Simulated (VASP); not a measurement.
Set up this calculation in VASP 6.6.1, as the native input.

- Task: single point
- Functional: PBE
- Potentials or basis: VASP PAW PBE potentials, release 64 (Mn_pv)
- Cutoff: 520 eV
- k mesh: 8 × 8 × 4
- Occupations: tetrahedron
- Spin: no spin polarisation
- Dipole correction: no
- Further INCAR settings: ALGO = Normal; EDIFF = 1e-06; NBANDS = 20

The structure of Mn lies in POSCAR:

```
Mn
1.0
    1.2314460000      2.1329270000      0.0000000000
   -1.2314460000      2.1329270000      0.0000000000
    0.0000000000      0.0000000000      4.6447100000
Mn
2
Direct
    0.3333300000      0.3333400000      0.2500000000
    0.6666600000      0.6666700000      0.7500000000
```

These files were run (other wordings do the same):

INCAR

```
ALGO     = Normal         # electronic algorithm
EDIFF    = 1E-6           # SCF threshold, eV
ENCUT    = 520            # plane-wave cutoff, eV
GGA      = PE             # functional
ISIF     = 2              # what is computed and relaxed
ISMEAR   = -5             # smearing method
LASPH    = True           # aspherical terms in the spheres
LCHARG   = False          # write CHGCAR
LREAL    = False          # projectors in reciprocal space
LWAVE    = False          # write WAVECAR
NBANDS   = 20             # bands
NELM     = 80             # most SCF steps
PREC     = Accurate       # precision mode
SIGMA    = 0.1            # smearing width, eV
```

KPOINTS

```
k-points
0
Gamma
  8 8 4
```

Potentials or basis: VASP PAW PBE potentials, release 64 (Mn_pv).

Command:

```sh
$ cat potpaw_PBE.64/Mn_pv/POTCAR > POTCAR
$ mpirun -np 1 vasp_std > vasp.out
```

It gave:

```yaml
Pressure: -22.6 GPa
Band_gap_on_the_k_mesh: zero (band 13 reaches 9.44 eV, above the bottom of band 14 at 8.03 eV)
```

Caveat: the k points lie up to 0.37 Å⁻¹ apart; the run has no spin polarisation; tetrahedron occupations give inexact forces and stress in metals.

Wall time 28 s on 1 thread of AMD EPYC 7R43 64-Core Processor (Zen 3), with other jobs on the host, peak memory 0.11 GiB.
